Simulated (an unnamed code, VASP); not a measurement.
**In3GaSbN: VASP beside the unnamed code**

The input INCAR:

```
SYSTEM = In3GaSbN
  PREC = Accurate
  ENCUT = 520
  EDIFF = 1E-6
  ISMEAR = 0
  SIGMA = 0.1
  LREAL = .FALSE.
  LASPH = .TRUE.
  NELM = 60
  ALGO = Normal
  ISIF = 2
  LWAVE = .FALSE.
  LCHARG = .TRUE.
  GGA = PE
  LELF = .TRUE.
  LVHAR = .TRUE.
  NBANDS = 40
```

Contents of KPOINTS:

```
Automatic mesh
0
G
  4 4 4
  0 0 0
```

POSCAR

```
In3GaSbN
1.0
    6.3510653100      0.0000000000      0.0000000000
    0.0000000000      6.3510653100      0.0000000000
    0.0000000000      0.0000000000      6.6689078000
In Ga Sb N
3 1 1 1
Direct
    0.0000000000      0.0000000000      0.7984798100
    0.0000000000      0.0000000000      0.2015201900
    0.5000000000      0.5000000000      0.0000000000
    0.0000000000      0.0000000000      0.5000000000
    0.5000000000      0.5000000000      0.5000000000
    0.0000000000      0.0000000000      0.0000000000
```

Input for the unnamed code:

```yaml
crystal:
  lattice:
    - [6.35106531, 0.0, 0.0]
    - [0.0, 6.35106531, 0.0]
    - [0.0, 0.0, 6.6689078]
  atoms:
    - { symbol: In, position: [0.0, 0.0, 0.79847981] }
    - { symbol: In, position: [0.0, 0.0, 0.20152019] }
    - { symbol: In, position: [0.5, 0.5, 0.0] }
    - { symbol: Ga, position: [0.0, 0.0, 0.5] }
    - { symbol: Sb, position: [0.5, 0.5, 0.5] }
    - { symbol: "N", position: [0.0, 0.0, 0.0] }
basis:
  ecutwfc: 420
kpoints:
  mp_grid: { grid: [4, 4, 4] }
hamiltonian:
  xc: pbe
scf:
  occupations: { method: gaussian, width: 0.1 }
  lower_state_search: "off"
output:
  forces: true
  stress: true
  eigenvalues: true
```

Alike in both runs: task single point; functional PBE; k mesh 4 × 4 × 4; occupations gaussian, width 0.1 eV; no spin polarisation.

|  | VASP | unnamed code |
| --- | --- | --- |
| version | VASP 6.6.1 | unnamed code |
| potentials or method | VASP PAW PBE potentials, release 64 (In_d, Ga_d, Sb, N) | scalar-relativistic, plane waves, PAW |
| plane-wave cutoff (eV) | 520 | 420 |
| valence electrons in the cell | 62 | 72 |

The unnamed code gave:

| Quantity | Value |
| --- | --- |
| gap on the k mesh at the Fermi level (eV) | none |
| rms of the force components (eV/Å) | 18.183 |

Which values does VASP return?

gap on the k mesh at the Fermi level (eV): none; rms of the force components (eV/Å): 16.108.

Atom by atom the forces differ by 2.075 eV/Å (rms over components). A gap of «none» marks a metal or a gap that the smearing closes. VASP's potentials hold 62 valence electrons a cell and the unnamed code's 72, so a difference there can come from the potentials and not from the codes.

Spin-orbit coupling is off throughout.

Time and hardware:

|  | VASP | unnamed code |
| --- | --- | --- |
| wall time | not given | 22 s |
| run on | 1 core | 1 thread |
| processor | Intel Xeon Platinum 8124M (Skylake/Cascade Lake) | Intel Xeon at 2.7 GHz |
| launch command | `mpirun -np 1 vasp_std > vasp.out` | `dft run input.yaml --threads 1 --pin off --max-ram 2560MiB --backend cpu --events-out ev --progress --plain --runs-dir out` |

Each run was timed once on a host shared with other jobs, which can slow it. A time includes anything else that the run computed. The unnamed code was a development build. These times show the scale of the cost.
